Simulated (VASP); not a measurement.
# Al15N15O (a cell with a defect) in VASP: notebook, part 2 of 2

VASP 6.6.1. Earlier steps stand in the parts before.

### 3 Electric field gradients, PBE, collinear spin

Contents of INCAR:

```
SYSTEM = Al15N15O
ALGO = Normal
EDIFF = 1E-8
ENCUT = 520
GGA = PE
ISIF = 2
ISMEAR = 0
ISPIN = 2
LASPH = .True.
LCHARG = .False.
LEFG = .True.
LORBIT = 11
LREAL = Auto
LWAVE = .False.
MAGMOM = 0 0 0 0 0 0 0 0 0 0 0 0 0 0 0 0.03 0.03 0.05 0.56 0.33 0.01 0.06 0 0.35 0.01 0.06 0 0.01 0 0 0.01
NBANDS = 88
NELM = 150
NUPDOWN = 2.0
PREC = Accurate
SIGMA = 0.01
```

Contents of KPOINTS:

```
Automatic mesh
0
Gamma
  1 1 1
  0.25 0.25 0.25
```

Contents of POSCAR:

```
Al15N15O
1.0
    6.2595139128      0.0000000578      0.0000000000
   -3.1297570064      5.4208980350      0.0000000000
    0.0000000000      0.0000000000     10.0348065929
Al O N
15 1 15
Direct
    0.3321900361      0.1676036081      0.2517127589
    0.3355422894      0.1652948751      0.7511553590
    0.1656126190      0.3348501687      1.0004954068
    0.3381092108      0.6690970013      0.2518381306
    0.1699268912      0.8347017383      0.4979557574
    0.3370921341      0.6751192547      0.7477706396
    0.1658155931      0.8337853878      1.0012759789
    0.8302596066      0.1616311758      0.2509834903
    0.6649853940      0.3301993064      0.4979686013
    0.8260659671      0.1638934995      0.7479220281
    0.6661152212      0.3346918148      1.0011961106
    0.8340431951      0.6659917720      0.2486948313
    0.6708187250      0.8269579699      0.5024529637
    0.8346518587      0.6663503689      0.7498182298
    0.6675990030      0.8327488685      0.9983688463
    0.3403107079      0.1600537471      0.4354201638
    0.1670637176      0.3324295005      0.1918833795
    0.3315898964      0.1681732895      0.9409565523
    0.1675010296      0.3344157740      0.7134431755
    0.3587474814      0.7064955013      0.4355196493
    0.1689983626      0.8338741086      0.1901869722
    0.3320607027      0.6698335739      0.9392909408
    0.1685840724      0.8363703183      0.6874621370
    0.7898243547      0.1380728647      0.4345430203
    0.6658327988      0.3312403375      0.1899274038
    0.8304223318      0.1686350166      0.9392290485
    0.6647380810      0.3322277639      0.6873863220
    0.8359087601      0.6638883659      0.4389438496
    0.6697491806      0.8295306342      0.1856382663
    0.8333195830      0.6671193155      0.9387358935
    0.6698545250      0.8313897486      0.6922064032
```

Potentials or basis: VASP PAW PBE potentials, release 64 (Al, O, N).

On the command line:

```sh
cat potpaw_PBE.64/Al/POTCAR potpaw_PBE.64/O/POTCAR potpaw_PBE.64/N/POTCAR > POTCAR
mpirun -np 1 vasp_std > vasp.out
```

OUTCAR:

```text
SYSTEM = Al15N15O
   EDIFF = 1E-8
   ENCUT = 520
   GGA = PE
   ISIF = 2
   ISMEAR = 0
   ISPIN = 2
   LASPH = .True.
   LORBIT = 11
   LREAL = Auto
   NELM = 150
   NUPDOWN = 2.0
   PREC = Accurate

 ion  position               nearest neighbor table
   1  0.332  0.168  0.252-  16 1.85  17 1.89  21 1.91  25 1.91   9 3.06   5 3.06   7 3.10  11 3.10
                             3 3.10   4 3.12   8 3.12  12 3.13  12 3.13   8 3.14   4 3.14
   2  0.336  0.165  0.751-  19 1.87  23 1.89  27 1.90  18 1.90   6 3.07  10 3.08  11 3.08   7 3.09
                             9 3.11   3 3.11   5 3.11  14 3.13  14 3.13  10 3.18   6 3.19
   3  0.166  0.335  0.000-  18 1.90  22 1.92  26 1.92  17 1.92   8 3.10   1 3.10   4 3.11   2 3.11
                             7 3.12  11 3.13  15 3.13  15 3.13  10 3.13  11 3.13   6 3.14   7 3.14
   4  0.338  0.669  0.252-  20 1.85  21 1.91  29 1.92  17 1.92   5 3.06   8 3.08  13 3.10   3 3.11
                             7 3.11  15 3.11  12 3.11   1 3.12   1 3.14  12 3.15   8 3.18
   5  0.170  0.835  0.498-  20 1.84  16 1.87  23 1.90  28 1.91   1 3.06   4 3.06   6 3.07  12 3.09
                             9 3.10  13 3.10   2 3.11  14 3.11   9 3.16  13 3.16
   6  0.337  0.675  0.748-  19 1.88  23 1.89  31 1.89  22 1.92  13 3.06  10 3.06   5 3.07   2 3.07
                            15 3.09   7 3.11  14 3.12   3 3.14  14 3.14   2 3.19  10 3.20
   7  0.166  0.834  0.001-  22 1.89  21 1.90  30 1.91  18 1.91  12 3.07   2 3.09  14 3.10   1 3.10
                             4 3.11   6 3.11  15 3.12   3 3.12  11 3.13  11 3.13   3 3.14  15 3.14
   8  0.830  0.162  0.251-  24 1.86  25 1.91  29 1.92  17 1.92   9 3.07   4 3.08  15 3.10   3 3.10
                            11 3.10  13 3.11  12 3.11   1 3.12   1 3.14  12 3.15   4 3.18
   9  0.665  0.330  0.498-  24 1.84  16 1.87  27 1.90  28 1.90   1 3.06   8 3.07  10 3.07  13 3.09
[... 15 lines left out ...]
  18  0.332  0.168  0.941-   3 1.90   2 1.90   7 1.91  11 1.91
  19  0.168  0.334  0.713-   2 1.87   6 1.88  10 1.88
  20  0.359  0.706  0.436-  13 1.83   5 1.84   4 1.85
  21  0.169  0.834  0.190-   7 1.90  12 1.91   1 1.91   4 1.91
  22  0.332  0.670  0.939-   7 1.89  15 1.91   3 1.92   6 1.92
  23  0.169  0.836  0.687-   6 1.89   2 1.89   5 1.90  14 1.92
  24  0.790  0.138  0.435-  13 1.83   9 1.84   8 1.86
  25  0.666  0.331  0.190-  11 1.89  12 1.91   8 1.91   1 1.91
  26  0.830  0.169  0.939-  11 1.90  15 1.92   3 1.92  10 1.92
  27  0.665  0.332  0.687-  10 1.89   2 1.90   9 1.90  14 1.92
  28  0.836  0.664  0.439-  13 1.89   9 1.90   5 1.91  12 1.91
  29  0.670  0.830  0.186-  15 1.88  12 1.89   8 1.92   4 1.92
  30  0.833  0.667  0.939-  15 1.89  14 1.90  11 1.91   7 1.91
  31  0.670  0.831  0.692-  14 1.88  10 1.89   6 1.89  13 1.90

[... 1251 lines left out ...]
---------------------------------------------------------------------
   1      -7.622    -4.125    11.747     3.142    -3.909     2.223
   2      -4.088    -0.526     4.614     3.502     4.317    -2.481
   3      -1.342     0.182     1.160     1.560     0.001     0.145
   4       5.472     5.658   -11.130     0.262     0.267    -6.196
   5     -16.361    18.848    -2.487     0.652     8.427    -7.463
   6      -4.255    -5.715     9.969     0.384    -0.379     5.535
[... 23 lines left out ...]
  30       3.228     4.708    -7.936     1.394     0.452    -0.225
  31       5.575     3.946    -9.522    -1.288    -3.658     2.261
---------------------------------------------------------------------

 Electric field gradients after diagonalization (V/A^2)
 (convention: |V_zz| > |V_xx| > |V_yy|)
----------------------------------------------------------------------
 ion       V_xx      V_yy      V_zz     asymmetry (V_yy - V_xx)/ V_zz
----------------------------------------------------------------------
   1     -10.383    -2.278    12.661       0.640
   2       6.555     1.619    -8.173       0.604
   3       1.283     1.035    -2.318       0.107
   4       7.710     5.466   -13.176       0.170
   5     -20.717    -0.586    21.304       0.945
   6      -7.542    -4.188    11.730       0.286
[... 23 lines left out ...]
  30       5.547     2.414    -7.961       0.394
  31       7.377     3.240   -10.616       0.390
----------------------------------------------------------------------

           NMR quadrupolar parameters

 Cq : quadrupolar parameter    Cq=e*Q*V_zz/h
 eta: asymmetry parameters     (V_yy - V_xx)/ V_zz
 Q  : nuclear electric quadrupole moment in mb (millibarn)
----------------------------------------------------------------------
 ion       Cq(MHz)       eta       Q (mb)
----------------------------------------------------------------------
   1       0.031       0.640       1.000
   2      -0.020       0.604       1.000
   3      -0.006       0.107       1.000
   4      -0.032       0.170       1.000
   5       0.052       0.945       1.000
   6       0.028       0.286       1.000
[... 23 lines left out ...]
  30      -0.019       0.394       1.000
  31      -0.026       0.390       1.000
----------------------------------------------------------------------

 total charge

# of ion       s       p       d       tot
------------------------------------------
    1        0.368   0.418   0.000   0.786
    2        0.377   0.441   0.000   0.818
    3        0.370   0.421   0.000   0.791
    4        0.374   0.431   0.000   0.805
    5        0.369   0.425   0.000   0.794
    6        0.375   0.436   0.000   0.812
[... 23 lines left out ...]
   30        1.230   2.615   0.000   3.844
   31        1.230   2.628   0.000   3.858
--------------------------------------------------
tot         25.691  48.857   0.000  74.548

 magnetization (x)

# of ion       s       p       d       tot
------------------------------------------
    1       -0.000   0.000   0.000   0.000
    2       -0.002  -0.003   0.000  -0.005
    3        0.001  -0.000   0.000   0.001
    4       -0.001  -0.001   0.000  -0.002
    5       -0.001  -0.001   0.000  -0.002
    6       -0.002  -0.004   0.000  -0.006
[... 23 lines left out ...]
   30       -0.000   0.000   0.000   0.000
   31       -0.000   0.002   0.000   0.002
--------------------------------------------------
tot          0.028   1.303   0.000   1.331
```

It took 7.9 min on 1 thread of Intel Xeon 6975P-C (Granite Rapids), shared host; peak memory 0.7 GiB.

What came out:

```
Free energy                                           : -229.5694 eV
Pressure                                              : 0.4 GPa
Largest force                                         : 0.363 eV/Å
Net moment                                            : 2.00 μB per cell
Site moments                                          : Al +0.00, -0.01, -0.00 (each value once); O +0.02; N +0.01, +0.04, +0.47, +0.34, +0.00 (each value once) μB
Largest electric field gradient by atom               : Al +12.7, -8.2, -2.3, -13.2, +21.3, +11.7, -3.3, -12.8, +21.1, +11.3, -3.5, -4.0, -12.3, +4.2, +5.5; O -51.7; N -5.3, -4.8, +85.1, +54.3, -7.9, +3.6, -7.3, +56.8, -8.2, -3.7, -7.2, +10.0, -10.9, -8.0, -10.6 V/Å²
Valence electrons inside the program's atomic spheres : Al 0.79, 0.82, 0.81, 0.84, 0.80 (each value once); O 5.11; N 3.83, 3.73, 3.78, 3.84, 3.85, 3.77, 3.86 (each value once)
```

Forces on the atoms (eV/Å):
```
Al   0.070 -0.037 -0.028
Al   0.075 -0.038 -0.039
Al  -0.131  0.062 -0.041
Al   0.051 -0.177 -0.160
Al  -0.223  0.158  0.076
Al   0.090 -0.161  0.069
Al  -0.077  0.064 -0.020
Al   0.175  0.018 -0.117
Al  -0.178  0.067  0.051
Al   0.207  0.022  0.041
Al  -0.079  0.021 -0.036
Al   0.131 -0.077  0.014
Al   0.152 -0.063  0.257
Al   0.133 -0.087  0.010
Al  -0.147  0.090 -0.049
O    0.233 -0.172  0.020
N   -0.181  0.116  0.012
N    0.203 -0.096  0.003
N   -0.221  0.075 -0.128
N   -0.066 -0.300 -0.035
N   -0.171  0.071  0.045
N    0.151 -0.069  0.014
N   -0.142  0.083  0.017
N    0.199  0.304  0.011
N   -0.142  0.103  0.057
N    0.151 -0.114  0.046
N   -0.154  0.082  0.030
N    0.061 -0.041 -0.032
N   -0.177  0.110  0.071
N    0.174 -0.098  0.016
N   -0.169  0.081 -0.177
```

Stress tensor (GPa, compression positive):
```
 0.02 -1.37  0.08
-1.37 -1.51  0.00
 0.08  0.00  2.64
```

Electric field gradients, principal values (V/Å²):
| atom | least | middle | greatest (by size) |
| --- | --- | --- | --- |
| 1 Al | -2.278 | -10.383 | 12.661 |
| 2 Al | 1.619 | 6.555 | -8.173 |
| 3 Al | 1.035 | 1.283 | -2.318 |
| 4 Al | 5.466 | 7.710 | -13.176 |
| 5 Al | -0.586 | -20.717 | 21.304 |
| 6 Al | -4.188 | -7.542 | 11.730 |
| 7 Al | 0.193 | 3.083 | -3.277 |
| 8 Al | 5.099 | 7.699 | -12.798 |
| 9 Al | -0.934 | -20.133 | 21.067 |
| 10 Al | -4.287 | -6.984 | 11.271 |
| 11 Al | 0.457 | 3.058 | -3.516 |
| 12 Al | 0.951 | 3.065 | -4.016 |
| 13 Al | 3.625 | 8.641 | -12.266 |
| 14 Al | -0.575 | -3.622 | 4.197 |
| 15 Al | -0.783 | -4.726 | 5.509 |
| 16 O | 19.009 | 32.728 | -51.737 |
| 17 N | 1.707 | 3.620 | -5.327 |
| 18 N | 1.742 | 3.084 | -4.826 |
| 19 N | -42.296 | -42.796 | 85.093 |
| 20 N | -24.698 | -29.600 | 54.297 |
| 21 N | 2.374 | 5.524 | -7.899 |
| 22 N | -0.081 | -3.530 | 3.610 |
| 23 N | 1.522 | 5.736 | -7.257 |
| 24 N | -25.714 | -31.062 | 56.776 |
| 25 N | 2.478 | 5.687 | -8.165 |
| 26 N | 0.031 | 3.686 | -3.718 |
| 27 N | 1.512 | 5.693 | -7.205 |
| 28 N | -2.043 | -7.981 | 10.024 |
| 29 N | 4.534 | 6.409 | -10.943 |
| 30 N | 2.414 | 5.547 | -7.961 |
| 31 N | 3.240 | 7.377 | -10.616 |

Caveat: the k points lie up to 0.58 Å⁻¹ apart; without QUAD_EFG the Cq values of the log hold for a quadrupole moment of 1 mb, not for the nuclei; the total moment is fixed, so each spin has its own Fermi level and the state may be an excited one.
